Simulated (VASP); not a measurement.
# Ga2As5 (P-3m1) in VASP: a series of runs

Runs on Ga2As5. Level: PBE. Tasks: single point, relaxation of cell and atoms.

Everything below comes from runs of VASP 6.6.1. Logs are shortened: lines on timing, memory, paths and dates and some standing lists are left out, and cuts for length are marked.

## (1) The cell of the first run

Symmetry: P-3m1, No. 164, trigonal system. Conventional cell: a = 3.954 Å, b = 3.954 Å, c = 24.896 Å, α = 90.00°, β = 90.00°, γ = 120.00°. Within 3.2 Å of Ga (site symmetry 3m) lie 4 As at 2.43 to 2.59 Å. Ga (site symmetry 3m) has 4 As at 2.47 to 2.56 Å within 3.3 Å. Within 3.4 Å of As (site symmetry 3m) lie 3 As at 2.60 Å. Within 3.4 Å of As (site symmetry 3m) lie 6 As at 2.60 to 3.08 Å. Within 3.2 Å of As (site symmetry 3m) lie 4 Ga at 2.43 to 2.56 Å. Within 3.3 Å of As (site symmetry 3m) lie 3 Ga at 2.47 Å. Within 3.3 Å of As (site symmetry 3m) lie 3 As at 2.50 Å and 1 Ga at 2.59 Å.

## (2) Single point, PBE

Input file INCAR:

```
PREC = Accurate
ENCUT = 520
EDIFF = 1E-7
ISMEAR = 0
SIGMA = 0.2
LREAL = False
LASPH = True
NELM = 60
ALGO = Normal
ISIF = 2
LWAVE = False
LCHARG = True
GGA = PE
LELF = True
LVHAR = True
NBANDS = 64
```

Input file KPOINTS:

```
Automatic mesh
0
Gamma
  5 5 1
```

Input file POSCAR:

```
Ga2As5
1.0
    3.9542290756      0.0000000000      0.0000000000
   -1.9771145378      3.4244628319      0.0000000000
    0.0000000000      0.0000000000     24.8959554222
Ga As
4 10
Direct
    0.6666666667      0.3333333333      0.8754928616
    0.0000000000      0.0000000000      0.7389621633
    0.3333333333      0.6666666667      0.1245071384
    0.0000000000      0.0000000000      0.2610378367
    0.0000000000      0.0000000000      0.5917243542
    0.3333333333      0.6666666667      0.5416270723
    0.0000000000      0.0000000000      0.8419164800
    0.3333333333      0.6666666667      0.7011669043
    0.6666666667      0.3333333333      0.9796065136
    0.0000000000      0.0000000000      0.1580835200
    0.6666666667      0.3333333333      0.2988330957
    0.3333333333      0.6666666667      0.0203934864
    0.0000000000      0.0000000000      0.4082756458
    0.6666666667      0.3333333333      0.4583729277
```

Potentials or basis: VASP PAW PBE potentials, release 64 (Ga_d, As).

Command:

```bash
> cat potpaw_PBE.64/Ga_d/POTCAR potpaw_PBE.64/As/POTCAR > POTCAR
> mpirun -np 1 vasp_std > vasp.out
```

OUTCAR:

```text
PREC = Accurate
   ENCUT = 520
   EDIFF = 1E-7
   ISMEAR = 0
   LREAL = False
   LASPH = True
   NELM = 60
   ISIF = 2
   GGA = PE

 ion  position               nearest neighbor table
   1  0.667  0.333  0.875-   7 2.43   7 2.43   7 2.43   9 2.59
   2  0.000  0.000  0.739-   8 2.47   8 2.47   8 2.47   7 2.56
   3  0.333  0.667  0.125-  10 2.43  10 2.43  10 2.43  12 2.59
   4  0.000  0.000  0.261-  11 2.47  11 2.47  11 2.47  10 2.56
   5  0.000  0.000  0.592-   6 2.60   6 2.60   6 2.60
   6  0.333  0.667  0.542-   5 2.60   5 2.60   5 2.60
   7  0.000  0.000  0.842-   1 2.43   1 2.43   1 2.43   2 2.56
   8  0.333  0.667  0.701-   2 2.47   2 2.47   2 2.47
   9  0.667  0.333  0.980-  12 2.50  12 2.50  12 2.50   1 2.59
  10  0.000  0.000  0.158-   3 2.43   3 2.43   3 2.43   4 2.56
  11  0.667  0.333  0.299-   4 2.47   4 2.47   4 2.47
  12  0.333  0.667  0.020-   9 2.50   9 2.50   9 2.50   3 2.59
  13  0.000  0.000  0.408-  14 2.60  14 2.60  14 2.60
  14  0.667  0.333  0.458-  13 2.60  13 2.60  13 2.60

  LATTYP: Found a hexagonal cell.
 ALAT       =     3.9542290756
 C/A-ratio  =     6.2960326643

  Lattice vectors:

 A1 = (   3.9542290756,   0.0000000000,   0.0000000000)
 A2 = (  -1.9771145378,   3.4244628319,   0.0000000000)
 A3 = (   0.0000000000,   0.0000000000,  24.8959554222)

Analysis of symmetry for initial positions (statically):
=====================================================================
 Subroutine PRICEL returns:
 Original cell was already a primitive cell.

 Routine SETGRP: Setting up the symmetry group for a
 hexagonal supercell.

 Subroutine GETGRP returns: Found 12 space group operations
 (whereof 12 operations were pure point group operations)
 out of a pool of 24 trial point group operations.

The static configuration has the point symmetry D_3d.

Analysis of symmetry for dynamics (positions and initial velocities):
=====================================================================
 Subroutine PRICEL returns:
 Original cell was already a primitive cell.

 Routine SETGRP: Setting up the symmetry group for a
 hexagonal supercell.

 Subroutine GETGRP returns: Found 12 space group operations
 (whereof 12 operations were pure point group operations)
 out of a pool of 24 trial point group operations.

The dynamic configuration has the point symmetry D_3d.

 Subroutine INISYM returns: Found 12 space group operations
 (whereof 12 operations are pure point group operations),
 and found     1 'primitive' translations

----------------------------------------------------------------------------------------

                                     Primitive cell

  volume of cell :     337.1189

  direct lattice vectors                    reciprocal lattice vectors
     3.954229076  0.000000000  0.000000000     0.252893796  0.146008301  0.000000000
    -1.977114538  3.424462832  0.000000000     0.000000000  0.292016602  0.000000000
     0.000000000  0.000000000 24.895955422     0.000000000  0.000000000  0.040167167

  length of vectors
     3.954229076  3.954229076 24.895955422     0.292016602  0.292016602  0.040167167

  position of ions in fractional coordinates (direct lattice)
     0.666666667  0.333333333  0.875492862
     0.000000000  0.000000000  0.738962163
     0.333333333  0.666666667  0.124507138
     0.000000000  0.000000000  0.261037837
     0.000000000  0.000000000  0.591724354
     0.333333333  0.666666667  0.541627072
     0.000000000  0.000000000  0.841916480
     0.333333333  0.666666667  0.701166904
     0.666666667  0.333333333  0.979606514
     0.000000000  0.000000000  0.158083520
     0.666666667  0.333333333  0.298833096
     0.333333333  0.666666667  0.020393486
     0.000000000  0.000000000  0.408275646
     0.666666667  0.333333333  0.458372928

  ion indices of the primitive-cell ions
   primitive index   ion index
                 1           1
                 2           2
                 3           3
                 4           4
                 5           5
                 6           6
                 7           7
[... 47 lines left out ...]
   AEXX    =    0.0000 exact exchange contribution
   IVDW    =     0    specifies the selected vdW correction
   LEPSILON=     F    determine dielectric tensor
   LRPA    =     F    only Hartree local field effects (RPA)
 non-spin polarized calculation
 Gauss-broadening in eV      SIGMA  =   0.20
  energy-cutoff  :      520.00
  volume of cell :      337.12
 maximum number of plane-waves:      9159
 NGX is ok and might be reduce to    30
   NGX = 15   NGY = 15   NGZ = 93

 number of electron     102.0000028 magnetization

 Free energy of the ion-electron system (eV)
  ---------------------------------------------------
  ext. energy  EPLUGINS =         0.00000000
  ---------------------------------------------------
  free energy    TOTEN  =       -58.92952567 eV

  energy without entropy =      -58.88821563  energy(sigma->0) =      -58.90887065

 E-fermi :   3.6574     XC(G=0):  -9.3694

 val. band max:        3.5663867077   @ k =   0.2000  -0.0000   0.0000
 cond. band min:       3.8849608315   @ k =   0.0000   0.0000   0.0000
 fundamental gap:      0.3185741238
 Fermi energy:         3.6573767261

 k-point     1 :       0.0000    0.0000    0.0000
  band No.  band energies     occupation
      1     -11.6061      2.00000
      2     -11.5630      2.00000
      3     -11.4925      2.00000
      4     -11.4925      2.00000
      5     -11.4924      2.00000
      6     -11.4924      2.00000
[... 55 lines left out ...]
     62       6.3652      0.00000
     63       6.4361      0.00000

 k-point     2 :       0.2000   -0.0000    0.0000
  band No.  band energies     occupation
      1     -11.5844      2.00000
      2     -11.5627      2.00000
      3     -11.5120      2.00000
      4     -11.5062      2.00000
      5     -11.4886      2.00000
      6     -11.4885      2.00000
[... 197 lines left out ...]
      6     -11.4890      2.00000
[... 55 lines left out ...]
     62       7.5857      0.00000
     63       7.8200      0.00000
 [bands above 63 left out]

------------------------ aborting loop because EDIFF is reached ----------------------------------------

  FORCE on cell =-STRESS in cart. coord.  units (eV):
  Direction    XX          YY          ZZ          XY          YZ          ZX
  --------------------------------------------------------------------------------------
  -------------------------------------------------------------------------------------
  Total        0.6117856      0.6117856      1.0987922      0.0000000     -0.0000000      0.0000000
  in kB        2.9075469      2.9075469      5.2220746      0.0000000     -0.0000000      0.0000000
  external PRESSURE =       3.6790561 kB  Pullay stress =       0.0000000 kB

 VOLUME and BASIS-vectors are now :
 -----------------------------------------------------------------------------
  energy-cutoff  :      520.00
  volume of cell :      337.12
      direct lattice vectors                 reciprocal lattice vectors
     3.954229076  0.000000000  0.000000000     0.252893796  0.146008301  0.000000000
    -1.977114538  3.424462832  0.000000000     0.000000000  0.292016602  0.000000000
     0.000000000  0.000000000 24.895955422     0.000000000  0.000000000  0.040167167

 POSITION                                       TOTAL-FORCE (eV/Angst)
 -----------------------------------------------------------------------------------
      1.97711      1.14149     21.79623        -0.000000      0.000000     -0.054669
      0.00000      0.00000     18.39717        -0.000000     -0.000000     -0.000867
     -0.00000      2.28298      3.09972         0.000000     -0.000000      0.054669
      0.00000      0.00000      6.49879         0.000000     -0.000000      0.000867
      0.00000      0.00000     14.73154         0.000000     -0.000000      0.066369
     -0.00000      2.28298     13.48432         0.000000     -0.000000      0.030084
      0.00000      0.00000     20.96032        -0.000000     -0.000000      0.062017
     -0.00000      2.28298     17.45622         0.000000     -0.000000      0.001869
      1.97711      1.14149     24.38824         0.000000     -0.000000      0.049501
      0.00000      0.00000      3.93564         0.000000      0.000000     -0.062017
      1.97711      1.14149      7.43974        -0.000000     -0.000000     -0.001869
     -0.00000      2.28298      0.50772        -0.000000      0.000000     -0.049501
      0.00000      0.00000     10.16441        -0.000000     -0.000000     -0.066369
      1.97711      1.14149     11.41163        -0.000000     -0.000000     -0.030084
 -----------------------------------------------------------------------------------
    total drift:                                0.000000      0.000000      0.000000

  FREE ENERGIE OF THE ION-ELECTRON SYSTEM (eV)
  ---------------------------------------------------
  free  energy   TOTEN  =       -58.9295256701 eV

  energy  without entropy=      -58.8882156312  energy(sigma->0) =      -58.90887065
```

Run time: 1.8 min. Hardware: 1 thread of Intel Xeon 6975P-C (Granite Rapids), shared host; peak memory 0.47 GiB.

Results:

* Free energy: -58.9295 eV
* Pressure: 0.4 GPa
* Largest force: 0.066 eV/Å
* Band gap on the k mesh: zero (bands 51 and 52 overlap by 0.60 eV)

Forces on the atoms (eV/Å):
```
Ga   0.000  0.000 -0.055
Ga   0.000  0.000 -0.001
Ga   0.000  0.000  0.055
Ga   0.000  0.000  0.001
As   0.000  0.000  0.066
As   0.000  0.000  0.030
As   0.000  0.000  0.062
As   0.000  0.000  0.002
As   0.000  0.000  0.050
As   0.000  0.000 -0.062
As   0.000  0.000 -0.002
As   0.000  0.000 -0.050
As   0.000  0.000 -0.066
As   0.000  0.000 -0.030
```

Caveat: the k points lie up to 0.37 Å⁻¹ apart, too coarse for converged energies and pressures of a metal; semilocal functionals underestimate gaps, so a narrow gap can read as zero.

## (3) Single point, PBE

This run uses another cell than the first one, of 24.99 Å³/atom.

Input file INCAR:

```
SYSTEM = Ga2As5
ALGO = Normal
EDIFF = 1E-6
ENCUT = 520
GGA = PE
ISIF = 2
ISMEAR = 0
LASPH = .True.
LCHARG = .True.
LELF = .True.
LREAL = .False.
LVHAR = .True.
LWAVE = .False.
NBANDS = 64
NELM = 80
PREC = Accurate
SIGMA = 0.2
```

Input file KPOINTS:

```
k-points
0
Gamma
  5 5 1
  0 0 0
```

Input file POSCAR:

```
Ga2As5
1.0
    3.9782200144      0.0000000000      0.0000000000
   -1.9891100072      3.4452395943      0.0000000000
    0.0000000000      0.0000000000     25.5283543409
Ga As
4 10
Direct
    0.3333333333      0.6666666667      0.1246428724
    0.6666666667      0.3333333333      0.8753571276
    0.3333333333      0.6666666667      0.2944220471
    0.6666666667      0.3333333333      0.7055779529
    0.0000000000      0.0000000000      0.1551345321
    0.3333333333      0.6666666667      0.0222955139
    0.0000000000      0.0000000000      0.8448654679
    0.6666666667      0.3333333333      0.9777044861
    0.6666666667      0.3333333333      0.2626974534
    0.3333333333      0.6666666667      0.3978431114
    0.6666666667      0.3333333333      0.4453572338
    0.3333333333      0.6666666667      0.7373025466
    0.6666666667      0.3333333333      0.6021568886
    0.3333333333      0.6666666667      0.5546427662
```

Potentials or basis: VASP PAW PBE potentials, release 64 (Ga_d, As).

Command:

```bash
> cat potpaw_PBE.64/Ga_d/POTCAR potpaw_PBE.64/As/POTCAR > POTCAR
> mpirun -np 1 vasp_std > vasp.out
```

It took 1.7 min on 1 thread of Intel Xeon 6975P-C (Granite Rapids), shared host; peak memory 0.42 GiB.

Results (log left out):

| Property | Result |
| --- | --- |
| Free energy | -58.0876 eV |
| Pressure | -0.1 GPa |
| Largest force | 0.078 eV/Å |

Forces on the atoms (eV/Å):
```
Ga   0.000  0.000  0.017
Ga   0.000  0.000 -0.017
Ga   0.000  0.000  0.035
Ga   0.000  0.000 -0.035
As   0.000  0.000 -0.007
As   0.000  0.000  0.072
As   0.000  0.000  0.007
As   0.000  0.000 -0.072
As   0.000  0.000 -0.042
As   0.000  0.000 -0.078
As   0.000  0.000  0.027
As   0.000  0.000  0.042
As   0.000  0.000  0.078
As   0.000  0.000 -0.027
```

Stress tensor (GPa, compression positive):
```
-0.17  0.00  0.00
 0.00 -0.17  0.00
 0.00  0.00  0.09
```

Levels at points of the mesh, in eV from the Fermi level:
```tsv
k point	band 47	band 48	band 49	band 50	band 51	band 52	band 53	band 54	band 55	band 56
(0.00, 0.00, 0.00)	-0.24	-0.06	-0.06	-0.05	-0.05	0.08	0.67	0.71	1.30	1.30
```

Caveat: the k points lie up to 0.36 Å⁻¹ apart.

## (4) Relaxation of cell and atoms, PBE

This run uses another cell than the first one, of 21.92 Å³/atom.

Input file INCAR:

```
SYSTEM = Ga2As5
ALGO = Normal
EDIFF = 1E-7
EDIFFG = -0.08
ENCUT = 600
GGA = PE
IBRION = 2
ISIF = 3
ISMEAR = 0
LASPH = .True.
LCHARG = .False.
LREAL = .False.
LWAVE = .False.
NELM = 60
NSW = 36
PREC = Accurate
SIGMA = 0.2
```

KPOINTS is that of step 3.

Input file POSCAR:

```
Ga2As5
1.0
    3.9000000000      0.0000000000      0.0000000000
   -1.9500000000      3.3774990700      0.0000000000
    0.0000000000      0.0000000000     23.3000000000
Ga As
4 10
Direct
    0.3333333300      0.6666666700      0.1288000000
    0.6666666700      0.3333333300      0.8712000000
    0.3333333300      0.6666666700      0.3004000000
    0.6666666700      0.3333333300      0.6996000000
    0.0000000000      0.0000000000      0.1695000000
    0.3333333300      0.6666666700      0.0236000000
    0.0000000000      0.0000000000      0.8305000000
    0.6666666700      0.3333333300      0.9764000000
    0.6666666700      0.3333333300      0.2597000000
    0.3333333300      0.6666666700      0.4056000000
    0.6666666700      0.3333333300      0.4549000000
    0.3333333300      0.6666666700      0.7403000000
    0.6666666700      0.3333333300      0.5944000000
    0.3333333300      0.6666666700      0.5451000000
```

Command:

```bash
> cat potpaw_PBE.64/Ga_d/POTCAR potpaw_PBE.64/As/POTCAR > POTCAR
> mpirun -np 1 vasp_std > vasp.out
```

It took 20 min on 1 thread of Intel Xeon 6975P-C (Granite Rapids), shared host; peak memory 0.54 GiB.

The run converged. Its results:

| Item | Value |
| --- | --- |
| Free energy | -58.0850 eV |
| Relaxed volume | 25.02 Å³/atom |
| Relaxed cell | a = 3.959 Å, b = 3.959 Å, c = 25.799 Å, α = 90.00°, β = 90.00°, γ = 120.00° |
| Space group after relaxing (to 0.1 Å) | P-3m1 (No. 164) |
| Energy gained by relaxing | 59.9 meV/atom |
| Ionic steps | 19 |
| Pressure after relaxing | 0.0 GPa |
| Largest force after relaxing | 0.070 eV/Å |
| Band gap on the k mesh | zero (bands 51 and 52 overlap by 0.01 eV) |

Forces on the atoms (eV/Å):
```
Ga   0.000  0.000  0.047
Ga   0.000  0.000 -0.047
Ga   0.000  0.000  0.011
Ga   0.000  0.000 -0.011
As   0.000  0.000 -0.070
As   0.000  0.000 -0.008
As   0.000  0.000  0.070
As   0.000  0.000  0.008
As   0.000  0.000 -0.047
As   0.000  0.000  0.022
As   0.000  0.000 -0.006
As   0.000  0.000  0.047
As   0.000  0.000 -0.022
As   0.000  0.000  0.006
```

Stress tensor (GPa, compression positive):
```
 0.09  0.00  0.00
 0.00  0.09  0.00
 0.00  0.00 -0.08
```

The path:
| step | energy change (eV) | largest force (eV/Å) | pressure (GPa) | volume (Å³) |
| --- | --- | --- | --- | --- |
| 1 | 0.0000 | 0.4990 | 5.42 | 306.91 |
| 2 | -0.5304 | 0.4992 | -1.14 | 341.02 |
| 3 | -0.5388 | 0.4604 | -0.51 | 336.78 |
| 4 | -0.6279 | 0.3277 | -0.02 | 336.36 |
| 5 | -0.6572 | 0.4055 | 0.54 | 335.92 |
| 6 | -0.7129 | 0.2576 | 0.01 | 340.29 |
| 7 | -0.7464 | 0.2322 | -0.71 | 346.85 |
| 8 | -0.7756 | 0.2035 | 0.26 | 342.86 |
| 9 | -0.7756 | 0.2047 | 0.27 | 342.81 |
| 10 | -0.7897 | 0.1790 | 0.12 | 344.10 |
| 11 | -0.7948 | 0.1524 | -0.02 | 345.45 |
| 12 | -0.8072 | 0.1272 | 0.08 | 346.17 |
| 13 | -0.8126 | 0.1667 | 0.20 | 347.00 |
| 14 | -0.8219 | 0.1042 | -0.12 | 349.36 |
| 15 | -0.8247 | 0.1340 | -0.42 | 351.73 |
| 16 | -0.8316 | 0.1210 | -0.28 | 351.27 |
| 17 | -0.8363 | 0.0984 | -0.06 | 350.57 |
| 18 | -0.8364 | 0.0940 | -0.02 | 350.45 |
| 19 | -0.8382 | 0.0698 | 0.03 | 350.26 |

Final structure:
```yaml
crystal:
  lattice:
    - [3.95942, 0.00000, 0.00000]
    - [-1.97971, 3.42896, 0.00000]
    - [0.00000, 0.00000, 25.79856]
  atoms:
    - { symbol: Ga, position: [0.33333, 0.66667, 0.12447] }
    - { symbol: Ga, position: [0.66667, 0.33333, 0.87553] }
    - { symbol: Ga, position: [0.33333, 0.66667, 0.29501] }
    - { symbol: Ga, position: [0.66667, 0.33333, 0.70499] }
    - { symbol: As, position: [0.00000, 0.00000, 0.15572] }
    - { symbol: As, position: [0.33333, 0.66667, 0.02265] }
    - { symbol: As, position: [0.00000, 0.00000, 0.84428] }
    - { symbol: As, position: [0.66667, 0.33333, 0.97735] }
    - { symbol: As, position: [0.66667, 0.33333, 0.26306] }
    - { symbol: As, position: [0.33333, 0.66667, 0.39701] }
    - { symbol: As, position: [0.66667, 0.33333, 0.44465] }
    - { symbol: As, position: [0.33333, 0.66667, 0.73694] }
    - { symbol: As, position: [0.66667, 0.33333, 0.60299] }
    - { symbol: As, position: [0.33333, 0.66667, 0.55535] }
```

Levels at points of the mesh, in eV from the Fermi level:
| k point | band 47 | band 48 | band 49 | band 50 | band 51 | band 52 | band 53 | band 54 | band 55 | band 56 |
| --- | --- | --- | --- | --- | --- | --- | --- | --- | --- | --- |
| (0.00, 0.00, 0.00) | -0.17 | -0.01 | -0.01 | 0.00 | 0.00 | 0.09 | 0.61 | 0.66 | 1.32 | 1.32 |

Caveat: the k points lie up to 0.37 Å⁻¹ apart in the final cell; semilocal functionals underestimate gaps, so a narrow gap can read as zero; this functional lacks dispersion, which binds the layers, so the pressure and a relaxed spacing across them are unreliable; the relaxation stopped at a loose force limit of 0.08 eV/Å, so its end isn't a converged minimum.

## (5) The runs side by side

```csv
task,cell,cutoff (eV),gap on the mesh (eV),pressure (GPa),largest force (eV/Å)
single point,"a = 3.954, b = 3.954, c = 24.896 Å, angles 90.0, 90.0, 120.0°, 14 atoms, atomic positions A",520,none,0.4,0.07
single point,"a = 3.978, b = 3.978, c = 25.528 Å, angles 90.0, 90.0, 120.0°, 14 atoms, atomic positions B",520,-,-0.1,0.08
relaxation of cell and atoms,"relaxed from a = 3.900, b = 3.900, c = 23.300 Å, angles 90.0, 90.0, 120.0°, 14 atoms, atomic positions C",600,none,0.0,0.07
```

Alike in all rows: level PBE; potentials or basis VASP PAW PBE potentials, release 64 (Ga_d, As); no spin polarisation; k mesh 5 × 5 × 1; smearing gaussian 0.2 eV.

Caveats: all runs use coarse meshes; semilocal functionals underestimate gaps, so a narrow gap can read as zero (at least some runs); this functional lacks dispersion, which binds the layers, so the pressure and a relaxed spacing across them are unreliable (at least some runs); the relaxation stopped at a loose force limit of 0.08 eV/Å, so its end isn't a converged minimum (at least some runs).

Absolute energies hang on the potentials; compare differences alone.
